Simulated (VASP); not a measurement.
# Li8Nb8CuO24 (a cell with a defect) in VASP: a series of runs

Runs on Li8Nb8CuO24 (a cell with a defect). Level: PBE. Tasks: single point.

All numbers are computed with VASP 6.6.1; they aren't measurements. Logs are shortened: lines on timing, memory, paths and dates and some standing lists are left out, and cuts for length are marked.

### Step 1. The cell of the first run

The cell holds a defect, 41 atoms: a = 5.550 Å, b = 11.101 Å, c = 11.101 Å, α = 55.75°, β = 55.75°, γ = 55.75°.

### Step 2. Single point, PBE

File INCAR:

```
PREC = Accurate
ENCUT = 650
EDIFF = 1E-6
ISMEAR = -1
SIGMA = 0.01
LREAL = Auto
LASPH = True
NELM = 120
ALGO = Normal
ISIF = 2
LWAVE = False
LCHARG = True
GGA = PE
LELF = True
LVHAR = True
NBANDS = 168
NELECT = 282.0
GGA_COMPAT = False
ISYM = -1
```

File KPOINTS:

```
explicit points
1
Reciprocal
  0.25000000   0.25000000   0.25000000 1
```

File POSCAR:

```
Li8Nb8CuO24
1.0
    2.5949501400      1.4981951600      4.6722232500
   -5.1899002700      2.9963903200      9.3444465000
    0.0000000000     -5.9927806400      9.3444465000
Li Nb O Cu
8 8 24 1
Direct
    0.7361418004      0.3660072775      0.3671013304
    0.1918479343      0.0758131763      0.1014217858
    0.7306685447      0.3627870180      0.8615754349
    0.2248051895      0.1127592492      0.6109864501
    0.7298047716      0.8621562576      0.3610949192
    0.2305093236      0.6086377459      0.1149004518
    0.7210630538      0.8651926701      0.8617737623
    0.2266559199      0.6100507999      0.6108588539
    0.9982012306      0.5045142078      0.5023505651
    0.5206072590      0.2527142741      0.2626913907
    1.0024896155      0.5123667951      1.0002535309
    0.4974260949      0.2532988778      0.7505580370
    1.0128893036      0.9964324883      0.5093925004
    0.5029976717      0.7490592644      0.2549400183
    1.0015262530      0.9987615216      0.9958170503
    0.5133227357      0.7497849096      0.7502283420
    0.2906914293      0.3225283104      0.4495113974
    0.6584478476      0.4479441248      0.1433057323
    0.9231125070      0.1425853852      0.3176634141
    0.4072333656      0.0723397868      0.3989202071
    0.7855701314      0.1921598240      0.0780154044
    0.1635249899      0.3937151177      0.1981493379
    0.2852173075      0.3300904840      0.9379706114
    0.6474643537      0.4461495587      0.6368072535
    0.8906783431      0.1398932260      0.8200469842
    0.3824069365      0.0727813472      0.8903869282
    0.7810326322      0.1959102652      0.5735485976
    0.1403971391      0.3935057457      0.6968975460
    0.2868150959      0.8236757261      0.4437292337
    0.6269132331      0.9543504354      0.1398510689
    0.8963739336      0.6417403979      0.3208083060
    0.3986252954      0.5711442632      0.3919483744
    0.7881700808      0.6987047675      0.0702508280
    0.1479593516      0.8825277755      0.1953970516
    0.2794636582      0.8198689836      0.9453385543
    0.6529998617      0.9455199190      0.6403047592
    0.8935618770      0.6444155656      0.8211209349
    0.4035767920      0.5715473321      0.8886106483
    0.7875836232      0.6961380846      0.5701892987
    0.1496147980      0.8907566043      0.6958820760
    1.3286465360      0.1908085826      0.1454095940
```

Potentials or basis: VASP PAW PBE potentials, release 64 (Li_sv, Nb_sv, O, Cu).

Command:

```bash
$ cat potpaw_PBE.64/Li_sv/POTCAR potpaw_PBE.64/Nb_sv/POTCAR potpaw_PBE.64/O/POTCAR potpaw_PBE.64/Cu/POTCAR > POTCAR
$ mpirun -np 1 vasp_std > vasp.out
```

OUTCAR:

```text
PREC = Accurate
   ENCUT = 650
   EDIFF = 1E-6
   ISMEAR = -1
   LREAL = Auto
   LASPH = True
   NELM = 120
   ISIF = 2
   GGA = PE
   NELECT = 282.0
   ISYM = -1

 ion  position               nearest neighbor table
   1  0.736  0.366  0.367-  32 2.02  27 2.03  22 2.10
   2  0.192  0.076  0.101-  34 1.88  21 1.96  26 1.97  41 2.16  30 2.16  15 2.60
   3  0.731  0.363  0.862-  28 2.03  38 2.05  21 2.12
   4  0.225  0.113  0.611-  25 2.06  17 2.07  36 2.10  20 2.18
   5  0.730  0.862  0.361-  34 2.03  39 2.06  20 2.09
   6  0.231  0.609  0.115-  31 2.05  35 2.07  18 2.09  22 2.19
   7  0.721  0.865  0.862-  26 2.05  33 2.07  40 2.09  36 2.28
   8  0.227  0.610  0.611-  24 2.06  37 2.09  29 2.10  32 2.26  28 2.26  39 2.28
   9  0.998  0.505  0.502-  24 1.87  31 1.89  17 1.91  39 2.11  28 2.15  32 2.18
  10  0.521  0.253  0.263-  20 1.91  22 1.93  21 1.97  17 2.06  19 2.12  18 2.13  41 2.59
  11  0.002  0.512  0.000-  18 1.88  37 1.88  23 1.95  33 2.07  38 2.13  22 2.23  41 2.85
  12  0.497  0.253  0.751-  28 1.88  27 1.88  26 1.91  23 2.13  24 2.16  25 2.16
  13  0.013  0.996  0.509-  36 1.87  29 1.89  19 1.95  40 2.07  27 2.15  20 2.21
  14  0.503  0.749  0.255-  32 1.86  34 1.90  33 1.91  29 2.13  31 2.15  30 2.19
  15  0.002  0.999  0.996-  25 1.86  35 1.86  30 1.91  26 2.15  34 2.21  21 2.23   2 2.60
  16  0.513  0.750  0.750-  38 1.88  39 1.89  40 1.91  37 2.12  35 2.14  36 2.16
  17  0.291  0.323  0.450-   9 1.91  10 2.06   4 2.07
  18  0.658  0.448  0.143-  11 1.88   6 2.09  10 2.13
  19  0.923  0.143  0.318-  13 1.95  41 2.09  10 2.12
  20  0.407  0.072  0.399-  10 1.91   5 2.09   4 2.18  13 2.21
  21  0.786  0.192  0.078-   2 1.96  10 1.97   3 2.12  41 2.21  15 2.23
  22  0.164  0.394  0.198-  10 1.93   1 2.10  41 2.19   6 2.19  11 2.23
  23  0.285  0.330  0.938-  11 1.95  41 1.99  12 2.13
  24  0.647  0.446  0.637-   9 1.87   8 2.06  12 2.16
  25  0.891  0.140  0.820-  15 1.86   4 2.06  12 2.16
  26  0.382  0.073  0.890-  12 1.91   2 1.97   7 2.05  15 2.15
  27  0.781  0.196  0.574-  12 1.88   1 2.03  13 2.15
  28  0.140  0.394  0.697-  12 1.88   3 2.03   9 2.15   8 2.26
  29  0.287  0.824  0.444-  13 1.89   8 2.10  14 2.13
  30  0.627  0.954  0.140-  15 1.91   2 2.16  14 2.19  41 2.19
  31  0.896  0.642  0.321-   9 1.89   6 2.05  14 2.15
  32  0.399  0.571  0.392-  14 1.86   1 2.02   9 2.18   8 2.26
  33  0.788  0.699  0.070-  14 1.91   7 2.07  11 2.07
  34  0.148  0.883  0.195-   2 1.88  14 1.90   5 2.03  15 2.21
  35  0.279  0.820  0.945-  15 1.86   6 2.07  16 2.14
  36  0.653  0.946  0.640-  13 1.87   4 2.10  16 2.16   7 2.28
  37  0.894  0.644  0.821-  11 1.88   8 2.09  16 2.12
  38  0.404  0.572  0.889-  16 1.88   3 2.05  11 2.13
  39  0.788  0.696  0.570-  16 1.89   5 2.06   9 2.11   8 2.28
  40  0.150  0.891  0.696-  16 1.91  13 2.07   7 2.09
  41  0.329  0.191  0.145-  23 1.99  19 2.09   2 2.16  30 2.19  22 2.19  21 2.21  10 2.59  11 2.85

IMPORTANT INFORMATION: All symmetrisations will be switched off!
NOSYMM: (Re-)initialisation of all symmetry stuff for point group C_1.
[... 143 lines left out ...]
   NUPDOWN=      -1.0000    fix difference up-down
   EMIN   =  10.00;   EMAX   =-10.00  energy-range for DOS
   EFERMI =   0.00;   METHOD = LEGACY
   ISMEAR =    -1;   SIGMA  =   0.01  broadening in eV -4-tet -1-fermi 0-gaus
   EFERMI_NEDOS =   21; number of points for ismear=-14 and -15
   IALGO  =     38    algorithm
   IMIX   =      4    mixing-type and parameters
     AMIX     =   0.40;   BMIX     =  1.00
     AMIX_MAG =   1.60;   BMIX_MAG =  1.00
  volume/ion in A,a.u.               =      10.63        71.75
  Fermi-wavevector in a.u.,A,eV,Ry     =   1.415839  2.675547 27.274229  2.004599
  Thomas-Fermi vector in A             =   2.537236
   LORBIT       =      0    0 simple, 1 ext, 2 COOP (PROOUT), +10 PAW based schemes
   GGA     = PE    functional components
   LHFCALC =     F    Hartree Fock is set to
   AEXX    =    0.0000 exact exchange contribution
   IVDW    =     0    specifies the selected vdW correction
   LEPSILON=     F    determine dielectric tensor
   LRPA    =     F    only Hartree local field effects (RPA)
 non-spin polarized calculation
  energy-cutoff  :      650.00
  volume of cell :      435.95
 maximum number of plane-waves:     16398
 NGX is ok and might be reduce to    48
   NGX = 23   NGY = 47   NGZ = 47

 number of electron     281.9999996 magnetization

 Free energy of the ion-electron system (eV)
  ---------------------------------------------------
  ext. energy  EPLUGINS =         0.00000000
  ---------------------------------------------------
  free energy    TOTEN  =      -327.66362300 eV

  energy without entropy =     -327.66362300  energy(sigma->0) =     -327.66362300

 E-fermi :   5.8560     XC(G=0): -10.8340

 val. band max:        5.5666349922   @ k =   0.2500   0.2500   0.2500
 cond. band min:       7.1668507739   @ k =   0.2500   0.2500   0.2500
 fundamental gap:      1.6002157817
 Fermi energy:         5.8559920799

 k-point     1 :       0.2500    0.2500    0.2500
  band No.  band energies     occupation
      1     -50.6636      2.00000
      2     -50.6489      2.00000
      3     -50.6305      2.00000
      4     -50.6100      2.00000
      5     -50.6020      2.00000
      6     -50.5809      2.00000
[... 145 lines left out ...]
    152       8.0924      0.00000
    153       8.1198      0.00000
 [bands above 153 left out]

------------------------ aborting loop because EDIFF is reached ----------------------------------------

  FORCE on cell =-STRESS in cart. coord.  units (eV):
  Direction    XX          YY          ZZ          XY          YZ          ZX
  --------------------------------------------------------------------------------------
  -------------------------------------------------------------------------------------
  Total       -8.4636842     -7.6548566     -2.2861784     -1.1025157     -0.2815007     -0.5936456
  in kB      -31.1055438    -28.1329586     -8.4021119     -4.0519412     -1.0345652     -2.1817532
  external PRESSURE =     -22.5468714 kB  Pullay stress =       0.0000000 kB

 VOLUME and BASIS-vectors are now :
 -----------------------------------------------------------------------------
  energy-cutoff  :      650.00
  volume of cell :      435.95
      direct lattice vectors                 reciprocal lattice vectors
     2.594950140  1.498195160  4.672223250     0.192681930  0.111244964  0.071343623
    -5.189900270  2.996390320  9.344446500    -0.096340965  0.055622482  0.035671811
     0.000000000 -5.992780640  9.344446500     0.000000000 -0.111244964  0.035671811

 POSITION                                       TOTAL-FORCE (eV/Angst)
 -----------------------------------------------------------------------------------
      0.01071     -0.00037     10.28991        -0.000806      0.005039     -0.006933
      0.10437     -0.09321      2.55252        -0.011724     -0.000181      0.007933
      0.01322     -2.98150     14.85484        -0.000326     -0.002629      0.003204
     -0.00185     -2.98683      7.81334         0.005406      0.002382      0.003942
     -2.58070      1.51278     14.84042         0.001997     -0.007705     -0.006236
     -2.56061      1.48049      7.83806        -0.001690      0.005034      0.001123
[... 33 lines left out ...]
     -4.23470     -1.27706     15.52529         0.004892      0.002726     -0.008438
     -0.13746      0.19271      4.67728         0.013729     -0.018684      0.006070
 -----------------------------------------------------------------------------------
    total drift:                               -0.005270     -0.000819     -0.000376

  FREE ENERGIE OF THE ION-ELECTRON SYSTEM (eV)
  ---------------------------------------------------
  free  energy   TOTEN  =      -327.6636230022 eV

  energy  without entropy=     -327.6636230022  energy(sigma->0) =     -327.66362300
```

Wall time 5.4 min (1 thread of Intel Xeon Platinum 8488C (Sapphire Rapids), shared host); peak memory 0.9 GiB.

Results:

```
Free energy   : -327.6636 eV
Largest force : 0.047 eV/Å
```

Forces on the atoms (eV/Å):
```
Li  -0.001  0.005 -0.007
Li  -0.012  0.000  0.008
Li   0.000 -0.003  0.003
Li   0.005  0.002  0.004
Li   0.002 -0.008 -0.006
Li  -0.002  0.005  0.001
Li   0.005  0.001 -0.002
Li  -0.003 -0.004  0.000
Nb   0.006  0.005  0.026
Nb   0.001  0.018  0.036
Nb   0.003  0.004  0.023
Nb  -0.012 -0.006  0.032
Nb  -0.003  0.005  0.024
Nb   0.000  0.009  0.022
Nb  -0.002 -0.004  0.042
Nb   0.008 -0.001  0.027
O   -0.006  0.011 -0.011
O    0.021 -0.001 -0.010
O   -0.010 -0.035 -0.016
O   -0.011 -0.001 -0.016
O    0.002 -0.005  0.004
O   -0.008  0.004  0.007
O   -0.018  0.038 -0.022
O    0.009 -0.004 -0.012
O   -0.006 -0.001 -0.012
O   -0.010  0.010 -0.019
O    0.011  0.001 -0.012
O    0.007  0.009 -0.011
O   -0.003  0.004 -0.007
O    0.020 -0.002 -0.011
O   -0.007 -0.011 -0.008
O   -0.013 -0.005 -0.011
O    0.001 -0.013 -0.006
O    0.015 -0.005 -0.019
O    0.000  0.007 -0.009
O    0.007 -0.002 -0.011
O   -0.008 -0.011 -0.007
O   -0.013  0.008 -0.005
O    0.003 -0.008 -0.008
O    0.005  0.003 -0.008
Cu   0.014 -0.019  0.006
```

Caveat: the cell carries a net charge on a neutralising background, which shifts energy and pressure; the cell is charged against a uniform background, so pressure and absolute levels hang on convention.

[end of part 1 of 3]
